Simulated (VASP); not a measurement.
# Ta (Im-3m) in VASP: a series of runs

The runs below take Ta through single point, relaxation of cell and atoms, with PBEsol.

Program: VASP 6.6.1. These are calculated values, not measurements. Logs are shortened: lines on timing, memory, paths and dates and some standing lists are left out, and cuts for length are marked.

## Step 1: The cell of the first run

The structure is cubic, space group Im-3m (No. 229). Conventional cell: a = 3.351 Å, b = 3.351 Å, c = 3.351 Å, α = 90.00°, β = 90.00°, γ = 90.00°. Ta (site symmetry m-3m) has 14 Ta at 2.90 to 3.35 Å within 3.8 Å.

## Step 2: Single point, PBEsol

INCAR reads:

```
PREC = Accurate ; ENCUT = 500
EDIFF = 1E-6 ; ISMEAR = 0
SIGMA = 0.1 ; LREAL = F
LASPH = T ; NELM = 120
ALGO = Normal ; ISIF = 2
LWAVE = F ; LCHARG = F
GGA = PS ; NBANDS = 12
GGA_COMPAT = F
```

KPOINTS reads:

```
regular mesh
0
Gamma
  8 8 8
```

POSCAR reads:

```
Ta
1.0
   -1.6755909848      1.6755909848      1.6755909848
    1.6755909848     -1.6755909848      1.6755909848
    1.6755909848      1.6755909848     -1.6755909848
Ta
1
Direct
    0.0000000000      0.0000000000      0.0000000000
```

Potentials or basis: VASP PAW PBE potentials, release 64 (Ta_pv).

The run is started by

```bash
$ cat potpaw_PBE.64/Ta_pv/POTCAR > POTCAR
$ mpirun -np 1 vasp_std > vasp.out
```

OUTCAR:

```text
PREC = Accurate
   ENCUT = 500
   EDIFF = 1E-6
   ISMEAR = 0
   LREAL = F
   LASPH = T
   NELM = 120
   ISIF = 2
   GGA = PS

 ion  position               nearest neighbor table
   1  0.000  0.000  0.000-

  LATTYP: Found a body centered cubic cell.
 ALAT       =     3.3511819696

  Lattice vectors:

 A1 = (  -1.6755909848,   1.6755909848,   1.6755909848)
 A2 = (   1.6755909848,  -1.6755909848,   1.6755909848)
 A3 = (   1.6755909848,   1.6755909848,  -1.6755909848)

Analysis of symmetry for initial positions (statically):
=====================================================================
 Subroutine PRICEL returns:
 Original cell was already a primitive cell.

 Routine SETGRP: Setting up the symmetry group for a
 body centered cubic supercell.

 Subroutine GETGRP returns: Found 48 space group operations
[... 9 lines left out ...]

 Routine SETGRP: Setting up the symmetry group for a
 body centered cubic supercell.

 Subroutine GETGRP returns: Found 48 space group operations
[... 11 lines left out ...]
                                     Primitive cell

  volume of cell :      18.8176

  direct lattice vectors                    reciprocal lattice vectors
    -1.675590985  1.675590985  1.675590985     0.000000000  0.298402178  0.298402178
     1.675590985 -1.675590985  1.675590985     0.298402178  0.000000000  0.298402178
     1.675590985  1.675590985 -1.675590985     0.298402178  0.298402178  0.000000000

  length of vectors
     2.902208718  2.902208718  2.902208718     0.422004408  0.422004408  0.422004408

  position of ions in fractional coordinates (direct lattice)
     0.000000000  0.000000000  0.000000000

  ion indices of the primitive-cell ions
   primitive index   ion index
                 1           1

----------------------------------------------------------------------------------------

 KPOINTS: regular mesh

Automatic generation of k-mesh.
 Grid dimensions read from file:
 generate k-points for:    8    8    8

 Generating k-lattice:

  Cartesian coordinates                     Fractional coordinates (reciprocal lattice)
     0.000000000  0.037300272  0.037300272     0.125000000  0.000000000  0.000000000
     0.037300272  0.000000000  0.037300272     0.000000000  0.125000000  0.000000000
     0.037300272  0.037300272  0.000000000     0.000000000  0.000000000  0.125000000

  Length of vectors
     0.052750551  0.052750551  0.052750551

  Shift w.r.t. Gamma in fractional coordinates (k-lattice)
     0.000000000  0.000000000  0.000000000

 Subroutine IBZKPT returns following result:
 ===========================================

 Found     29 irreducible k-points:

 Following reciprocal coordinates:
            Coordinates               Weight
  0.000000  0.000000  0.000000      1.000000
  0.125000  0.000000  0.000000     12.000000
  0.250000  0.000000  0.000000     12.000000
  0.375000  0.000000  0.000000     12.000000
  0.500000  0.000000  0.000000      6.000000
  0.125000  0.125000  0.000000     24.000000
[... 16 lines left out ...]
 -0.250000  0.250000  0.250000      6.000000
 -0.375000  0.375000  0.250000     24.000000
 [... further k-points ...]
   k-points           NKPTS =     29   k-points in BZ     NKDIM =     29   number of bands    NBANDS=     12
   number of dos      NEDOS =    301   number of ions     NIONS =      1
   total plane-waves  NPLWV =  13824
   dimension x,y,z NGX =    24 NGY =   24 NGZ =   24
   dimension x,y,z NGXF=    48 NGYF=   48 NGZF=   48
   ions per type =               1
   NGX,Y,Z   is equivalent  to a cutoff of  13.75, 13.75, 13.75 a.u.
   NGXF,Y,Z  is equivalent  to a cutoff of  27.50, 27.50, 27.50 a.u.
 SYSTEM =  unknown system
   PREC   = accura    normal or accurate (medium, high low for compatibility)
   ISTART =      0    job   : 0-new  1-cont  2-samecut
   ICHARG =      2    charge: 1-file 2-atom 10-const
   ISPIN  =      1    spin polarized calculation?
   LNONCOLLINEAR =      F non collinear calculations
   LSORBIT =      F    spin-orbit coupling
   LASPH  =      T    aspherical Exc in radial PAW
   ENCUT  =  500.0 eV  36.75 Ry    6.06 a.u.   5.29  5.29  5.29*2*pi/ulx,y,z
   NELM   =    120;   NELMIN=  2; NELMDL= -5     # of ELM steps
   EDIFF  = 0.1E-05   stopping-criterion for ELM
   LREAL  =      F    real-space projection
[... 7 lines left out ...]
   TEBEG  =    0.0;   TEEND  =   0.0 temperature during run
   PSTRESS=    0.0 pullay stress
   NELECT =      11.0000    total number of electrons
   NUPDOWN=      -1.0000    fix difference up-down
   EMIN   =  10.00;   EMAX   =-10.00  energy-range for DOS
   EFERMI =   0.00;   METHOD = LEGACY
   ISMEAR =     0;   SIGMA  =   0.10  broadening in eV -4-tet -1-fermi 0-gaus
   EFERMI_NEDOS =   21; number of points for ismear=-14 and -15
   IALGO  =     38    algorithm
   IMIX   =      4    mixing-type and parameters
     AMIX     =   0.40;   BMIX     =  1.00
     AMIX_MAG =   1.60;   BMIX_MAG =  1.00
  volume/ion in A,a.u.               =      18.82       126.99
  Fermi-wavevector in a.u.,A,eV,Ry     =   1.368835  2.586723 25.493356  1.873709
  Thomas-Fermi vector in A             =   2.494764
   LORBIT       =      0    0 simple, 1 ext, 2 COOP (PROOUT), +10 PAW based schemes
   GGA     = PS    functional components
   LHFCALC =     F    Hartree Fock is set to
   AEXX    =    0.0000 exact exchange contribution
   IVDW    =     0    specifies the selected vdW correction
   LEPSILON=     F    determine dielectric tensor
   LRPA    =     F    only Hartree local field effects (RPA)
 non-spin polarized calculation
 Gauss-broadening in eV      SIGMA  =   0.10
  energy-cutoff  :      500.00
  volume of cell :       18.82
 maximum number of plane-waves:       490
 NGX is ok and might be reduce to    24
   NGX = 11   NGY = 11   NGZ = 11

 number of electron      10.9999998 magnetization

 Free energy of the ion-electron system (eV)
  ---------------------------------------------------
  ext. energy  EPLUGINS =         0.00000000
  ---------------------------------------------------
  free energy    TOTEN  =       -12.52596574 eV

  energy without entropy =      -12.52091520  energy(sigma->0) =      -12.52344047

 E-fermi :   5.0095     XC(G=0): -12.5003

 val. band max:        4.9184777519   @ k =   0.2500   0.0000   0.0000
 cond. band min:       5.0521591080   @ k =   0.5000   0.5000   0.1250
 fundamental gap:      0.1336813561
 Fermi energy:         5.0095337335

 k-point     1 :       0.0000    0.0000    0.0000
  band No.  band energies     occupation
      1     -28.1903      2.00000
      2     -28.1903      2.00000
      3     -28.1903      2.00000
      4      -2.7855      2.00000
      5       5.7104      0.00000
      6       5.7104      0.00000
      7       5.7104      0.00000
      8       8.8231      0.00000
      9       8.8231      0.00000
     10      19.5300      0.00000
     11      19.8044      0.00000
     12      19.8044      0.00000

 k-point     2 :       0.1250    0.0000    0.0000
  band No.  band energies     occupation
      1     -28.3506      2.00000
      2     -28.2405      2.00000
      3     -28.1910      2.00000
      4      -2.1413      2.00000
      5       5.3148      0.00002
      6       5.5420      0.00000
      7       6.3521      0.00000
      8       8.3263      0.00000
      9       8.8380      0.00000
     10      19.5287      0.00000
     11      20.2899      0.00000
     12      20.9379      0.00000

 k-point     3 :       0.2500    0.0000    0.0000
  band No.  band energies     occupation
      1     -28.7218      2.00000
      2     -28.3598      2.00000
      3     -28.1928      2.00000
      4      -0.5728      2.00000
      5       4.4975      2.00000
      6       4.9185      1.80216
      7       8.1721      0.00000
      8       8.2648      0.00000
      9       9.0015      0.00000
     10      19.5187      0.00000
     11      19.8490      0.00000
     12      21.1166      0.00000

 k-point     4 :       0.3750    0.0000    0.0000
  band No.  band energies     occupation
      1     -29.0731      2.00000
      2     -28.4764      2.00000
      3     -28.1946      2.00000
      4       0.6145      2.00000
      5       3.8133      2.00000
      6       5.2842      0.00010
      7       8.7087      0.00000
      8       9.3929      0.00000
      9      10.7374      0.00000
     10      17.6861      0.00000
     11      17.7344      0.00000
     12      19.5496      0.00000

 k-point     5 :       0.5000    0.0000    0.0000
  band No.  band energies     occupation
      1     -29.2133      2.00000
      2     -28.5240      2.00000
      3     -28.1954      2.00000
      4       0.7804      2.00000
      5       3.5580      2.00000
      6       6.3957      0.00000
      7       8.6782      0.00000
      8       9.6585      0.00000
      9      12.3853      0.00000
     10      16.0045      0.00000
     11      16.7299      0.00000
     12      19.5432      0.00000

 k-point     6 :       0.1250    0.1250    0.0000
  band No.  band energies     occupation
      1     -28.6056      2.00000
      2     -28.2995      2.00000
      3     -28.2285      2.00000
      4      -0.9965      2.00000
      5       4.8537      1.97243
      6       4.8878      1.91473
      7       7.6963      0.00000
      8       7.8815      0.00000
      9       9.1536      0.00000
     10      19.5244      0.00000
     11      21.1366      0.00000
     12      21.1826      0.00000

 k-point     7 :       0.2500    0.1250    0.0000
  band No.  band energies     occupation
      1     -28.9247      2.00000
      2     -28.4444      2.00000
      3     -28.2448      2.00000
      4       0.6119      2.00000
      5       4.0818      2.00000
      6       4.4976      2.00000
      7       8.1342      0.00000
      8       9.4880      0.00000
      9      10.0623      0.00000
     10      18.4434      0.00000
     11      19.5331      0.00000
     12      20.1266      0.00000

 k-point     8 :       0.3750    0.1250   -0.0000
  band No.  band energies     occupation
      1     -29.1350      2.00000
      2     -28.5581      2.00000
      3     -28.2496      2.00000
      4       1.2353      2.00000
      5       3.6873      2.00000
      6       5.3618      0.00000
      7       8.5432      0.00000
      8       9.7716      0.00000
      9      12.5262      0.00000
     10      15.8041      0.00000
     11      17.9091      0.00000
     12      19.5421      0.00000
[... 166 lines left out ...]
 k-point    20 :      -0.3750    0.5000    0.1250
  band No.  band energies     occupation
      1     -29.0649      2.00000
      2     -28.7024      2.00000
      3     -28.3805      2.00000
      4       2.1714      2.00000
      5       3.7395      2.00000
      6       4.6557      2.00000
      7       7.5978      0.00000
      8      10.0520      0.00000
      9      12.9722      0.00000
     10      15.7249      0.00000
     11      19.3380      0.00000
     12      19.5390      0.00000

 k-point    21 :      -0.3750   -0.3750    0.1250
  band No.  band energies     occupation
      1     -28.9339      2.00000
      2     -28.9339      2.00000
      3     -28.3914      2.00000
      4       3.3726      2.00000
      5       3.3726      2.00000
      6       3.5532      2.00000
      7       9.2387      0.00000
      8       9.2387      0.00000
      9      13.9145      0.00000
     10      16.3784      0.00000
     11      16.3784      0.00000
     12      19.5363      0.00000

 k-point    22 :       0.2500    0.2500    0.2500
  band No.  band energies     occupation
      1     -28.7045      2.00000
      2     -28.7045      2.00000
      3     -28.7045      2.00000
      4       3.7878      2.00000
      5       3.7878      2.00000
      6       3.7878      2.00000
      7       9.8154      0.00000
      8       9.8154      0.00000
      9      11.5789      0.00000
     10      17.3271      0.00000
     11      17.3271      0.00000
     12      17.3271      0.00000

 k-point    23 :      -0.2500    0.2500    0.2500
  band No.  band energies     occupation
      1     -28.7407      2.00000
      2     -28.5427      2.00000
      3     -28.5427      2.00000
      4       1.2824      2.00000
      5       4.1636      2.00000
      6       6.2018      0.00000
      7       6.2018      0.00000
      8       8.0605      0.00000
      9       9.7353      0.00000
     10      19.1793      0.00000
     11      19.5714      0.00000
     12      23.5886      0.00000

 k-point    24 :      -0.3750    0.3750    0.2500
  band No.  band energies     occupation
      1     -28.9550      2.00000
      2     -28.6684      2.00000
      3     -28.5728      2.00000
      4       2.2350      2.00000
      5       3.1421      2.00000
      6       6.2145      0.00000
      7       6.8597      0.00000
      8      10.1626      0.00000
      9      10.1866      0.00000
     10      18.3322      0.00000
     11      19.5455      0.00000
     12      20.5643      0.00000

 [... further k-points ...]

------------------------ aborting loop because EDIFF is reached ----------------------------------------

  FORCE on cell =-STRESS in cart. coord.  units (eV):
  Direction    XX          YY          ZZ          XY          YZ          ZX
  --------------------------------------------------------------------------------------
  -------------------------------------------------------------------------------------
  Total       -1.5843951     -1.5843951     -1.5843951     -0.0000000      0.0000000     -0.0000000
  in kB     -134.8994086   -134.8994086   -134.8994086     -0.0000000      0.0000000     -0.0000000
  external PRESSURE =    -134.8994086 kB  Pullay stress =       0.0000000 kB

 VOLUME and BASIS-vectors are now :
 -----------------------------------------------------------------------------
  energy-cutoff  :      500.00
  volume of cell :       18.82
      direct lattice vectors                 reciprocal lattice vectors
    -1.675590985  1.675590985  1.675590985     0.000000000  0.298402178  0.298402178
     1.675590985 -1.675590985  1.675590985     0.298402178  0.000000000  0.298402178
     1.675590985  1.675590985 -1.675590985     0.298402178  0.298402178  0.000000000

 POSITION                                       TOTAL-FORCE (eV/Angst)
 -----------------------------------------------------------------------------------
      0.00000      0.00000      0.00000         0.000000      0.000000      0.000000
 -----------------------------------------------------------------------------------
    total drift:                               -0.000000      0.000000      0.000000

  FREE ENERGIE OF THE ION-ELECTRON SYSTEM (eV)
  ---------------------------------------------------
  free  energy   TOTEN  =       -12.5259657379 eV

  energy  without entropy=      -12.5209151984  energy(sigma->0) =      -12.52344047
```

Run time: 12 s. Hardware: 1 thread of Intel Xeon 8259CL, shared host; peak memory 0.14 GiB.

Results:

```
Free energy : -12.5260 eV
Pressure    : -13.5 GPa
```

Caveat: the PAW data sets were made with another functional, which shifts forces and pressure a little; spin-orbit coupling is left out, which moves the levels of the heavy elements.

## Step 3: Relaxation of cell and atoms, PBEsol

INCAR reads:

```
SYSTEM = Ta
PREC = Accurate
ENCUT = 500
EDIFF = 1E-7
ISMEAR = 0
SIGMA = 0.1
LREAL = .False.
LASPH = .True.
NELM = 120
ALGO = Normal
ISIF = 3
LWAVE = .False.
LCHARG = .False.
GGA = PS
IBRION = 2
NSW = 80
EDIFFG = -0.05
GGA_COMPAT = .False.
NELMIN = 4
```

KPOINTS reads:

```
Automatic mesh
0
Gamma
  8 8 8
  0 0 0
```

POSCAR is that of step 2.

Potentials or basis: VASP PAW PBE potentials, release 64 (Ta_pv).

The run is started by

```bash
$ cat potpaw_PBE.64/Ta_pv/POTCAR > POTCAR
$ mpirun -np 1 vasp_std > vasp.out
```

Run time: 27 s. Hardware: 1 thread of Intel Xeon 8259CL, shared host; peak memory 0.15 GiB.

Results (log left out):

| Item | Value |
| --- | --- |
| Free energy | -12.5840 eV |
| Relaxed volume | 17.54 Å³/atom |
| Relaxed cell | a = 2.835 Å, b = 2.835 Å, c = 2.835 Å, α = 109.47°, β = 109.47°, γ = 109.47° |
| Space group after relaxing (to 0.05 Å) | Im-3m (No. 229) |
| Energy gained by relaxing | 58.0 meV/atom |
| Ionic steps | 4 |
| Pressure after relaxing | -0.2 GPa |

The path:
```tsv
step	energy change (eV)	largest force (eV/Å)	pressure (GPa)	volume (Å³)
1	0.0000	0.0000	-13.49	18.82
2	0.3243	0.0000	51.38	14.82
3	-0.0577	0.0000	-1.21	17.62
4	-0.0580	0.0000	-0.20	17.54
```

Final structure:
```cif
data_structure
_symmetry_space_group_name_H-M 'P 1'
_symmetry_Int_Tables_number 1
_cell_length_a 2.8352
_cell_length_b 2.8352
_cell_length_c 2.8352
_cell_angle_alpha 109.471
_cell_angle_beta 109.471
_cell_angle_gamma 109.471
_cell_volume 17.54
loop_
_atom_site_label
_atom_site_type_symbol
_atom_site_fract_x
_atom_site_fract_y
_atom_site_fract_z
_atom_site_occupancy
Ta1 Ta 0.00000 0.00000 0.00000 1
```

Levels at points of the mesh, in eV from the Fermi level:
```
           k point  band 2  band 3  band 4  band 5  band 6  band 7  band 8  band 9
(0.00, 0.00, 0.00)  -32.89  -32.89   -8.02    0.74    0.74    0.74    4.11    4.11
(0.50, 0.00, 0.00)  -33.30  -32.89   -4.49   -1.61    1.75    4.01    5.07    8.10
(0.50, 0.50, 0.50)  -33.78  -33.78   -3.96   -3.96    7.09    7.09    7.09    8.92
```

Caveat: the PAW data sets were made with another functional, which shifts forces and pressure a little; spin-orbit coupling is left out, which moves the levels of the heavy elements.
